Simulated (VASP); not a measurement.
Wanted: the native input for a VASP 6.6.1 run.

```
Task                   : single point
Functional             : PBE
Potentials or basis    : VASP PAW PBE potentials, release 64 (W_sv)
Cutoff                 : 520 eV
k mesh                 : 14 × 14 × 14
Occupations            : fermi-dirac, width 0.08 eV
Spin                   : no spin polarisation
Dipole correction      : no
Further INCAR settings : ALGO = Normal; EDIFF = 1e-07; NBANDS = 13
```

The structure of W lies in POSCAR:

```
W
1.0
   -1.5815845467      1.5815845467      1.5815845467
    1.5815845467     -1.5815845467      1.5815845467
    1.5815845467      1.5815845467     -1.5815845467
W
1
Direct
    0.0000000000      0.0000000000      0.0000000000
```

This cell differs from its parent crystal: volume scaled by 0.98.

One way to write it, as run:

INCAR

```
PREC = Accurate ; ENCUT = 520
EDIFF = 1E-7 ; ISMEAR = -1
SIGMA = 0.08 ; LREAL = F
LASPH = T ; NELM = 80
ALGO = Normal ; ISIF = 2
LWAVE = F ; LCHARG = F
GGA = PE ; NBANDS = 13
```

KPOINTS

```
Automatic mesh
0
Gamma
  14 14 14
```

Potentials or basis: VASP PAW PBE potentials, release 64 (W_sv).

Run with:

```sh
$ cat potpaw_PBE.64/W_sv/POTCAR > POTCAR
$ mpirun -np 1 vasp_std > vasp.out
```

It gave:

The pressure is 6.9 GPa and the band gap on the k mesh is zero (band 7 reaches 16.64 eV, above the bottom of band 8 at 10.23 eV).

Caveat: spin-orbit coupling is left out, which moves the levels of the heavy elements.

Run time: 11 s on 1 thread of Intel(R) Xeon(R) Platinum 8488C (Sapphire Rapids) (shared host), peak memory 0.14 GiB.
